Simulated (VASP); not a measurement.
Wanted: the native input for a VASP 6.6.1 run.

```
Task                   : electric field gradients
Functional             : PBE
Potentials or basis    : VASP PAW PBE potentials, release 64 (Ni, O)
Cutoff                 : 520 eV
k mesh                 : 16 × 16 × 16
Occupations            : fermi-dirac, width 0.03 eV
Spin                   : collinear spin, ferromagnetic start
Starting moments       : [1.5, 0.0] μB
Dipole correction      : no
Further INCAR settings : ALGO = Normal; EDIFF = 1e-08; NBANDS = 19
```

The structure of NiO (rocksalt type) lies in POSCAR:

```
NiO
1.0
    0.0000000000      2.0658047801      2.0658047801
    2.0658047801      0.0000000000      2.0658047801
    2.0658047801      2.0658047801      0.0000000000
Ni O
1 1
Direct
    0.0000000000      0.0000000000      0.0000000000
    0.5000000000      0.5000000000      0.5000000000
```

This cell differs from its parent crystal: volume scaled by 0.9405.

One way to write it, as run:

INCAR

```
ALGO = Normal
EDIFF = 1E-8
ENCUT = 520
GGA = PE
ISIF = 2
ISMEAR = -1
ISPIN = 2
LASPH = True
LCHARG = False
LEFG = True
LMAXMIX = 4
LORBIT = 11
LREAL = False
LWAVE = False
MAGMOM = 1.5 0
NBANDS = 19
NELM = 150
PREC = Accurate
SIGMA = 0.03
```

KPOINTS

```
k-points
0
Gamma
  16 16 16
```

Potentials or basis: VASP PAW PBE potentials, release 64 (Ni, O).

Command:

```sh
$ cat potpaw_PBE.64/Ni/POTCAR potpaw_PBE.64/O/POTCAR > POTCAR
$ mpirun -np 1 vasp_std > vasp.out
```

Results of the run:

- Pressure: 11.0 GPa
- Net moment: 1.59 μB per cell
- Site moments: Ni +1.32; O +0.23 μB
- Valence electrons inside the program's atomic spheres: Ni 9.05; O 4.99

Caveat: without QUAD_EFG the Cq values of the log hold for a quadrupole moment of 1 mb, not for the nuclei; a cell with one magnetic atom can't hold antiferromagnetic order, which such compounds often take.

Wall time 2.8 min on 1 thread of AMD EPYC 7R43 64-Core Processor (Zen 3) (shared host), peak memory 0.17 GiB.
